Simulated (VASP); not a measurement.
Input of a VASP 6.6.1 run:

File INCAR:

```
SYSTEM = W3N4
PREC     = Accurate       ! precision mode
ENCUT    = 600            ! plane-wave cutoff, eV
EDIFF    = 1E-6           ! SCF threshold, eV
ISMEAR   = 0              ! smearing method
SIGMA    = 0.1            ! smearing width, eV
LREAL    = .FALSE.        ! projectors in reciprocal space
LASPH    = .TRUE.         ! aspherical terms in the spheres
NELM     = 200            ! most SCF steps
ALGO     = Normal         ! electronic algorithm
ISIF     = 2              ! what is computed and relaxed
LWAVE    = .FALSE.        ! write WAVECAR
LCHARG   = .FALSE.        ! write CHGCAR
ISPIN    = 2              ! spin polarisation
MAGMOM   = 0 0 0 0 0 0 0  ! initial moments
LORBIT   = 11             ! projections on sites
LMAXMIX  = 4              ! l up to which the mixer works
GGA      = PE             ! functional
NBANDS   = 44             ! bands
GGA_COMPAT= .FALSE.
```

The input KPOINTS:

```
Automatic mesh
0
G
  4 4 4
  0 0 0
```

POSCAR

```
W3N4
1.0
    4.1220000000      0.0000000000      0.0000000000
    0.0000000000      4.1220000000      0.0000000000
    0.0000000000      0.0000000000      4.1220000000
W N
3 4
Direct
    0.5000000000      0.5000000000      0.0000000000
    0.0000000000      0.5000000000      0.5000000000
    0.5000000000      0.0000000000      0.5000000000
    0.5000000000      0.5000000000      0.5000000000
    0.5000000000      0.0000000000      0.0000000000
    0.0000000000      0.5000000000      0.0000000000
    0.0000000000      0.0000000000      0.5000000000
```

Potentials or basis: VASP PAW PBE potentials, release 64 (W_sv, N).

Launch:

```console
$ cat potpaw_PBE.64/W_sv/POTCAR potpaw_PBE.64/N/POTCAR > POTCAR
$ mpirun -np 1 vasp_std > vasp.out
```

What does it give for the pressure?

30.3 GPa.

What does it give for the net moment?

0.00 μB per cell.

Estimate the band gap on the k mesh.

zero (filled and empty bands overlap).

Caveat: the k points lie up to 0.38 Å⁻¹ apart, too coarse for converged energies and pressures of a metal; spin-orbit coupling is left out, which moves the levels of the heavy elements.

Run time: the PBE single point behind this (7 atoms in its input) took 68 s of wall time on one MPI rank of Intel Xeon 8481C. The host was shared with other jobs.
